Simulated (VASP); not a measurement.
# Ge8H3N in VASP: a series of runs, part 2 of 2

VASP 6.6.1.

## 3. Single point, PBEsol

Contents of INCAR:

```
PREC = Accurate ; ENCUT = 520
EDIFF = 1E-7 ; ISMEAR = 0
SIGMA = 0.05 ; LREAL = Auto
LASPH = True ; NELM = 80
ALGO = Normal ; ISIF = 2
LWAVE = False ; LCHARG = True
GGA = PS ; LELF = True
LVHAR = True ; NBANDS = 138
```

Contents of KPOINTS:

```
regular mesh
0
Gamma
  2 2 1
```

Contents of POSCAR:

```
Ge8H3N
1.0
    8.0044490000      0.0000000000      0.0000000000
    4.0022240000      6.9320560000      0.0000000000
    0.0000000000      0.0000000000     18.1747530000
H Ge N
6 16 2
Direct
    0.1666666218      0.1666667148      0.0550213805
    0.6666666843      0.1666667148      0.0550213805
    0.1666667467      0.6666667148      0.0550213805
    0.6666666843      0.6666667148      0.0550213805
    0.0235244956      0.4809796689      0.4440002018
    0.5043021629      0.4944853302      0.4433971675
    0.1666666218      0.1666667148      0.1403045202
    0.6666666843      0.1666667148      0.1403045202
    0.1666667467      0.6666667148      0.1403045202
    0.6666666843      0.6666667148      0.1403045202
   -0.1672143298      0.3330294793      0.1848099944
    0.3321512326      0.3339961478      0.1819887181
   -0.1717749456      0.8358954400      0.1872081563
    0.3316895500      0.8335075481      0.1837015337
   -0.1438277853      0.3078233932      0.3181352726
    0.3495712496      0.3290005159      0.3154319071
   -0.1203253245      0.8243271549      0.3234826355
    0.3310664246      0.8315740669      0.3180821770
    0.0172499772      0.0006022744      0.3911387406
    0.5304743366     -0.0202002119      0.3233679709
    0.0134815821      0.4852495421      0.3585849557
    0.5173627934      0.4946034769      0.3581521025
    0.6844894743      0.0559168881      0.5860809223
    0.6518994813      0.0615462426      0.5270280152
```

Potentials or basis: VASP PAW PBE potentials, release 64 (H, Ge_d, N).

On the command line:

```console
$ cat potpaw_PBE.64/H/POTCAR potpaw_PBE.64/Ge_d/POTCAR potpaw_PBE.64/N/POTCAR > POTCAR
$ mpirun -np 1 vasp_std > vasp.out
```

OUTCAR:

```text
PREC = Accurate
   ENCUT = 520
   EDIFF = 1E-7
   ISMEAR = 0
   LREAL = Auto
   LASPH = True
   NELM = 80
   ISIF = 2
   GGA = PS

 ion  position               nearest neighbor table
   1  0.167  0.167  0.055-   7 1.55
   2  0.667  0.167  0.055-   8 1.55
   3  0.167  0.667  0.055-   9 1.55
   4  0.667  0.667  0.055-  10 1.55
   5  0.024  0.481  0.444-  21 1.55
   6  0.504  0.494  0.443-  22 1.55
   7  0.167  0.167  0.140-   1 1.55  12 2.43  14 2.44  11 2.45
   8  0.667  0.167  0.140-   2 1.55  12 2.44  11 2.44  13 2.45
   9  0.167  0.667  0.140-   3 1.55  12 2.43  14 2.43  13 2.50
  10  0.667  0.667  0.140-   4 1.55  13 2.45  11 2.45  14 2.45
  11  0.833  0.333  0.185-  15 2.43   8 2.44  10 2.45   7 2.45
  12  0.332  0.334  0.182-   9 2.43   7 2.43  16 2.43   8 2.44
  13  0.828  0.836  0.187-   8 2.45  10 2.45   9 2.50  17 2.50
  14  0.332  0.834  0.184-   9 2.43   7 2.44  18 2.44  10 2.45
  15  0.856  0.308  0.318-  11 2.43  21 2.44  22 2.46  19 2.51
  16  0.350  0.329  0.315-  20 2.43  12 2.43  22 2.44  21 2.46
  17  0.880  0.824  0.323-  20 2.43  21 2.45  19 2.50  13 2.50
  18  0.331  0.832  0.318-  20 2.42  14 2.44  22 2.45  19 2.55
  19  0.017  0.001  0.391-  17 2.50  15 2.51  18 2.55
  20  0.530  0.980  0.323-  18 2.42  16 2.43  17 2.43
[... 223 lines left out ...]
      2     -25.6771      2.00000
      3     -25.6643      2.00000
      4     -25.6153      2.00000
      5     -25.5949      2.00000
      6     -25.4766      2.00000
[... 529 lines left out ...]
    131       2.1428      0.00000
    132       2.3175      0.00000
 [bands above 132 left out]

------------------------ aborting loop because EDIFF is reached ----------------------------------------

  FORCE on cell =-STRESS in cart. coord.  units (eV):
  Direction    XX          YY          ZZ          XY          YZ          ZX
  --------------------------------------------------------------------------------------
  -------------------------------------------------------------------------------------
  Total        0.2181034      1.3466022      1.7803751      1.8163039     -0.0542089      0.2880859
  in kB        0.3465063      2.1393797      2.8285254      2.8856063     -0.0861229      0.4576891
  external PRESSURE =       1.7714704 kB  Pullay stress =       0.0000000 kB

 VOLUME and BASIS-vectors are now :
 -----------------------------------------------------------------------------
  energy-cutoff  :      520.00
  volume of cell :     1008.47
      direct lattice vectors                 reciprocal lattice vectors
     8.004449000  0.000000000  0.000000000     0.124930523 -0.072128664  0.000000000
     4.002224000  6.932056000  0.000000000     0.000000000  0.144257346  0.000000000
     0.000000000  0.000000000 18.174753000     0.000000000  0.000000000  0.055021380

 POSITION                                       TOTAL-FORCE (eV/Angst)
 -----------------------------------------------------------------------------------
      2.00111      1.15534      1.00000         0.039846     -0.013596     -0.001491
      6.00334      1.15534      1.00000         0.017268     -0.063697      0.008881
      4.00222      4.62137      1.00000        -0.052242      0.039847     -0.079675
      8.00445      4.62137      1.00000         0.060759      0.022443     -0.027832
      2.11329      3.33418      8.06959        -0.000201     -0.000483     -0.021447
      6.01570      3.42780      8.05863         0.002219     -0.000171     -0.020487
[... 16 lines left out ...]
      5.70275      0.38762     10.65188         0.403688     -0.065805      1.841596
      5.46442      0.42664      9.57860        -0.415030      0.068444     -1.839475
 -----------------------------------------------------------------------------------
    total drift:                                0.004919     -0.001824     -0.010391

  FREE ENERGIE OF THE ION-ELECTRON SYSTEM (eV)
  ---------------------------------------------------
  free  energy   TOTEN  =      -111.2015808862 eV

  energy  without entropy=     -111.2014455478  energy(sigma->0) =     -111.20151322
```

stdout:

```text
POSCAR found type information on POSCAR H GeN
 POSCAR found :  3 types and      24 ions
 scaLAPACK will be used
 -----------------------------------------------------------------------------
|                                                                             |
|                                                                             |
|     You enforced a specific xc type in the INCAR file but a different       |
|     I HOPE YOU KNOW WHAT YOU ARE DOING!                                     |
|                                                                             |
 -----------------------------------------------------------------------------

 LDA part: xc-table for (Slater+PW92), standard interpolation
 POSCAR, INCAR and KPOINTS ok, starting setup
 FFT: planning ... GRIDC
 FFT: planning ... GRID_SOFT
 FFT: planning ... GRID
 WAVECAR not read
 entering main loop
```

Run time: 38 min. Hardware: 1 thread of Intel Xeon 8259CL, shared host; peak memory 1.1 GiB.

Results:

* Free energy: -111.2016 eV
* Largest force: 1.887 eV/Å
* Band gap on the k mesh: 0.22 eV

Forces in eV/Å, atoms in the order of the input:
```
H    0.040 -0.014 -0.001
H    0.017 -0.064  0.009
H   -0.052  0.040 -0.080
H    0.061  0.022 -0.028
H    0.000  0.000 -0.021
H    0.002  0.000 -0.020
Ge  -0.015 -0.045 -0.011
Ge   0.084  0.045 -0.039
Ge  -0.107  0.106  0.008
Ge  -0.026 -0.087  0.148
Ge   0.000  0.000  0.002
Ge   0.001  0.000 -0.001
Ge   0.000  0.000 -0.004
Ge  -0.001  0.001 -0.001
Ge   0.003  0.004 -0.003
Ge   0.001 -0.003 -0.004
Ge  -0.002 -0.001  0.003
Ge   0.008 -0.001 -0.004
Ge  -0.001 -0.001  0.004
Ge   0.000 -0.001  0.000
Ge   0.003 -0.002  0.022
Ge  -0.003  0.000  0.020
N    0.404 -0.066  1.842
N   -0.415  0.068 -1.839
```

Caveat: the k points lie up to 0.45 Å⁻¹ apart; the standard files for N, O and F lose accuracy on very short bonds; there is no dipole correction, which matters where the two faces differ; the PAW data sets were made with another functional, which shifts forces and pressure a little.

## 4. Single point, PBEsol

Contents of INCAR:

```
SYSTEM = Ge8H3N
PREC     = Accurate       ! precision mode
ENCUT    = 520            ! plane-wave cutoff, eV
EDIFF    = 1E-7           ! SCF threshold, eV
ISMEAR   = 0              ! smearing method
SIGMA    = 0.05           ! smearing width, eV
LREAL    = Auto         
LASPH    = .True.         ! aspherical terms in the spheres
NELM     = 60             ! most SCF steps
ALGO     = Normal         ! electronic algorithm
ISIF     = 2              ! what is computed and relaxed
LWAVE    = .False.        ! write WAVECAR
LCHARG   = .False.        ! write CHGCAR
GGA      = PS             ! functional
NBANDS   = 138            ! bands
```

Contents of KPOINTS:

```
Automatic mesh
0
Gamma
  2 2 1
  0 0 0
```

Contents of POSCAR:

```
Ge8H3N
1.0
    8.0044490000      0.0000000000      0.0000000000
    4.0022240000      6.9320560000      0.0000000000
    0.0000000000      0.0000000000     18.1747530000
H Ge N
6 16 2
Direct
    0.1666666218      0.1666667148      0.0550213805
    0.6666666843      0.1666667148      0.0550213805
    0.1666666218      0.6666667148      0.0550213805
    0.6666666843      0.6666667148      0.0550213805
    0.0044040147      0.4934469658      0.4432482796
    0.5248367840      0.4801252327      0.4438695260
    0.1666666218      0.1666667148      0.1403045202
    0.6666666843      0.1666667148      0.1403045202
    0.1666666218      0.6666667148      0.1403045202
    0.6666666843      0.6666667148      0.1403045202
   -0.1676985814      0.3338653063      0.1818354285
    0.3328121931      0.3330447706      0.1847939281
   -0.1681813777      0.8334429208      0.1837648633
    0.3285410325      0.8356618873      0.1871504939
   -0.1502904926      0.3287978343      0.3151845310
    0.3563967781      0.3074056240      0.3181582715
   -0.1691662911      0.8314934271      0.3182021786
    0.3802754651      0.8239150117      0.3233402952
    0.0309445179     -0.0208381179      0.3230979810
    0.5173168220      0.0003625187      0.3912869132
    0.0174093919      0.4943582395      0.3579873135
    0.5139779796      0.4847545952      0.3584565909
    1.0517610777      0.0829968771      0.5575911265
    1.0153031780      0.0377194010      0.5057378772
```

On the command line:

```console
$ cat potpaw_PBE.64/H/POTCAR potpaw_PBE.64/Ge_d/POTCAR potpaw_PBE.64/N/POTCAR > POTCAR
$ mpirun -np 1 vasp_std > vasp.out
```

Wall time 39 min (1 thread of AMD EPYC (Zen 3), shared host); peak memory 1.1 GiB.

Results (log left out):

```yaml
Free_energy: -111.2088 eV
Largest_force: 1.855 eV/Å
Band_gap_on_the_k_mesh: 0.21 eV
```

Forces on the atoms (eV/Å):
```
H    0.020 -0.065  0.007
H    0.038 -0.016 -0.002
H    0.059  0.021 -0.027
H   -0.050  0.041 -0.076
H    0.002  0.001 -0.018
H   -0.003  0.002 -0.019
Ge   0.093  0.037 -0.046
Ge  -0.016 -0.052 -0.012
Ge  -0.027 -0.085  0.150
Ge  -0.096  0.106  0.006
Ge  -0.005  0.008  0.002
Ge  -0.001 -0.007  0.006
Ge  -0.013  0.002 -0.002
Ge  -0.005  0.008 -0.011
Ge   0.005 -0.005 -0.011
Ge   0.003  0.012 -0.010
Ge   0.010 -0.003 -0.009
Ge  -0.004 -0.006  0.006
Ge  -0.006  0.008  0.024
Ge   0.000 -0.002  0.002
Ge  -0.006 -0.006  0.021
Ge   0.003 -0.001  0.021
N    0.795  0.530  1.590
N   -0.797 -0.529 -1.589
```

Levels at points of the mesh, in eV from the valence-band top:
```tsv
k point	band 118	band 119	band 120	band 121	band 122	band 123
(0.00, 0.00, 0.00)	-0.63	-0.13	0.00	0.21	0.97	1.12
(0.50, 0.00, 0.00)	-0.83	-0.71	-0.61	0.72	1.74	1.82
(0.50, 0.50, 0.00)	-0.83	-0.64	-0.59	0.67	1.75	1.94
(0.00, 0.50, 0.00)	-0.78	-0.68	-0.64	0.63	1.73	1.90
```

Caveat: the k points lie up to 0.45 Å⁻¹ apart; the standard files for N, O and F lose accuracy on very short bonds; there is no dipole correction, which matters where the two faces differ; the PAW data sets were made with another functional, which shifts forces and pressure a little.

## 5. Overview

| cell | gap on the mesh (eV) | largest force (eV/Å) |
| --- | --- | --- |
| as given, atomic positions A | 0.22 | 1.87 |
| as given, atomic positions B | 0.22 | 1.89 |
| as given, atomic positions C | 0.21 | 1.86 |

Alike in all rows: task single point; level PBEsol; potentials or basis VASP PAW PBE potentials, release 64 (H, Ge_d, N); no spin polarisation; k mesh 2 × 2 × 1; cutoff (eV) 520; smearing gaussian 0.05 eV.

Caveats: all runs use coarse meshes; the standard files for N, O and F lose accuracy on very short bonds; there is no dipole correction, which matters where the two faces differ; the PAW data sets were made with another functional, which shifts forces and pressure a little.

Absolute energies hang on the potentials; compare differences alone.
